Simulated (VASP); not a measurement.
# Ge (Fd-3m) in VASP: further runs, part 2 of 2

VASP 6.6.1. The steps go on from the part before.

## 6. Single point, PBE

This run uses another cell than the first one, of 18.28 Å³/atom.

Contents of INCAR:

```
  PREC = Accurate
  ENCUT = 500
  EDIFF = 1E-6
  ISMEAR = 0
  SIGMA = 0.01
  LREAL = False
  LASPH = True
  NELM = 120
  ALGO = Normal
  ISIF = 2
  LWAVE = False
  LCHARG = False
  GGA = PE
  NBANDS = 21
  GGA_COMPAT = False
```

Contents of KPOINTS:

```
regular mesh
0
Gamma
  6 6 6
```

Contents of POSCAR:

```
Ge
1.0
    3.7253284969      0.0000000000      0.0000000000
    1.8626642485      3.2262291158      0.0000000000
    1.8626642485      1.0754097053      3.0417179806
Ge
2
Direct
    0.0000000000      0.0000000000      0.0000000000
    0.2500000000      0.2500000000      0.2500000000
```

Potentials or basis: VASP PAW PBE potentials, release 64 (Ge_d).

Run with:

```
$ cat potpaw_PBE.64/Ge_d/POTCAR > POTCAR
$ mpirun -np 1 vasp_std > vasp.out
```

OUTCAR:

```text
PREC = Accurate
   ENCUT = 500
   EDIFF = 1E-6
   ISMEAR = 0
   LREAL = False
   LASPH = True
   NELM = 120
   ISIF = 2
   GGA = PE

 ion  position               nearest neighbor table
   1  0.000  0.000  0.000-   2 2.28   2 2.28   2 2.28   2 2.28
   2  0.250  0.250  0.250-   1 2.28   1 2.28   1 2.28   1 2.28

  LATTYP: Found a face centered cubic cell.
 ALAT       =     5.2684100847

  Lattice vectors:

 A1 = (   3.7253284969,   0.0000000000,   0.0000000000)
[... 560 lines left out ...]

------------------------ aborting loop because EDIFF is reached ----------------------------------------

  FORCE on cell =-STRESS in cart. coord.  units (eV):
  Direction    XX          YY          ZZ          XY          YZ          ZX
  --------------------------------------------------------------------------------------
  -------------------------------------------------------------------------------------
  Total        6.7876685      6.7876685      6.7876685      0.0000000      0.0000000      0.0000000
  in kB      297.4763764    297.4763764    297.4763764      0.0000000      0.0000000      0.0000000
  external PRESSURE =     297.4763764 kB  Pullay stress =       0.0000000 kB

 VOLUME and BASIS-vectors are now :
 -----------------------------------------------------------------------------
  energy-cutoff  :      500.00
  volume of cell :       36.56
      direct lattice vectors                 reciprocal lattice vectors
     3.725328497  0.000000000  0.000000000     0.268432704 -0.154979694 -0.109587192
     1.862664249  3.226229116  0.000000000     0.000000000  0.309959387 -0.109587192
     1.862664249  1.075409705  3.041717981     0.000000000  0.000000000  0.328761577

 POSITION                                       TOTAL-FORCE (eV/Angst)
 -----------------------------------------------------------------------------------
      0.00000      0.00000      0.00000        -0.000000     -0.000000      0.000000
      1.86266      1.07541      0.76043         0.000000      0.000000     -0.000000
 -----------------------------------------------------------------------------------
    total drift:                                0.000000      0.000000      0.000000

  FREE ENERGIE OF THE ION-ELECTRON SYSTEM (eV)
  ---------------------------------------------------
  free  energy   TOTEN  =        -8.1828424983 eV

  energy  without entropy=       -8.1828424983  energy(sigma->0) =       -8.18284250
```

OSZICAR:

```text
N       E                     dE             d eps       ncg     rms          rms(c)
DAV:   1     0.178628241456E+03    0.17863E+03   -0.13954E+04   774   0.382E+03
DAV:   2     0.164291774265E+02   -0.16220E+03   -0.15678E+03   672   0.575E+02
DAV:   3    -0.761840165767E+01   -0.24048E+02   -0.23806E+02   757   0.137E+02
DAV:   4    -0.834991019840E+01   -0.73151E+00   -0.73116E+00   747   0.282E+01
DAV:   5    -0.836056721720E+01   -0.10657E-01   -0.10657E-01   752   0.362E+00    0.429E+00
DAV:   6    -0.823986486087E+01    0.12070E+00   -0.37045E-02   855   0.117E+00    0.254E+00
DAV:   7    -0.818083537064E+01    0.59029E-01   -0.80746E-02   865   0.205E+00    0.167E-01
DAV:   8    -0.818261834299E+01   -0.17830E-02   -0.60585E-03   722   0.576E-01    0.519E-02
DAV:   9    -0.818284007176E+01   -0.22173E-03   -0.24021E-04   757   0.821E-02    0.166E-02
DAV:  10    -0.818284120907E+01   -0.11373E-05   -0.49942E-06   674   0.308E-02    0.453E-03
DAV:  11    -0.818284252751E+01   -0.13184E-05   -0.19515E-06   619   0.902E-03    0.931E-04
DAV:  12    -0.818284249828E+01    0.29225E-07   -0.40167E-08   446   0.298E-03
   1 F= -.81828425E+01 E0= -.81828425E+01  d E =-.215770E-31
```

stdout:

```text
POSCAR found type information on POSCAR Ge
 POSCAR found :  1 types and       2 ions
 scaLAPACK will be used
 LDA part: xc-table for (Slater+PW92), standard interpolation
 POSCAR, INCAR and KPOINTS ok, starting setup
 FFT: planning ... GRIDC
 FFT: planning ... GRID_SOFT
 FFT: planning ... GRID
 WAVECAR not read
 entering main loop
```

It took 11 s on 1 thread of Intel Xeon 8481C, shared host; peak memory 0.15 GiB.

Results:

```yaml
Free_energy: -8.1828 eV
Pressure: 29.7 GPa
Band_gap_on_the_k_mesh: 0.33 eV (least direct gap 2.14 eV)
```

Levels at points of the mesh, in eV from the valence-band top:
| k point | band 10 | band 11 | band 12 | band 13 | band 14 | band 15 | band 16 | band 17 | band 18 | band 19 |
| --- | --- | --- | --- | --- | --- | --- | --- | --- | --- | --- |
| (0.00, 0.00, 0.00) | -24.81 | -14.62 | 0.00 | 0.00 | 0.00 | 2.14 | 2.59 | 2.59 | 2.59 | 6.92 |
| (0.50, 0.00, 0.00) | -24.78 | -11.94 | -8.83 | -1.78 | -1.78 | 0.92 | 3.78 | 3.78 | 7.11 | 12.08 |
| (0.50, 0.50, 0.00) | -24.75 | -9.85 | -9.85 | -3.93 | -3.93 | 0.38 | 0.38 | 11.39 | 11.39 | 13.98 |

Caveat: the cell stands under pressure.

## 7. The runs side by side

| task | cell | gap on the mesh (eV) | pressure (GPa) |
| --- | --- | --- | --- |
| relaxation of cell and atoms | relaxed to 10 GPa from a = 4.001 Å, angles 60.0°, 2 atoms | 0.42 | 10.1 |
| single point | a = 3.906 Å, angles 60.0°, 2 atoms | 0.41 | 9.9 |
| single point | a = 4.075 Å, angles 60.0°, 2 atoms | none | -0.1 |
| relaxation of cell and atoms | relaxed from a = 4.001 Å, angles 60.0°, 2 atoms | none | 0.0 |
| single point | a = 3.725 Å, angles 60.0°, 2 atoms | 0.33 | 29.7 |

Alike in all rows: level PBE; potentials or basis VASP PAW PBE potentials, release 64 (Ge_d); no spin polarisation; k mesh 6 × 6 × 6; cutoff (eV) 500; smearing gaussian 0.01 eV.

Caveats: the cell stands under pressure (at least some runs); semilocal functionals underestimate gaps, and a narrow one can read as zero (at least some runs); the cell is relaxed towards a set pressure, so the run minimises the enthalpy, not the energy (at least some runs).

Absolute energies hang on the potentials; compare differences alone.

## 8. Comparison with measurements

Step 4. A measured gap of Ge is 0.744 eV (indirect; 0 K; “Temperature-dependent photoluminescence in Ge: experiment and theory”, 2020, arxiv:2003.00143); the calculated 0.00 eV misses it by -0.74 eV. 3 values of this kind are on record (0.666 to 0.807 eV); this one was drawn at random among those near their median. Spin-orbit coupling on Ge is left out. The value is that of PBE on a finite k mesh, which can miss the band edges, without temperature or zero-point motion. Semilocal functionals fall short of measured gaps as a rule.
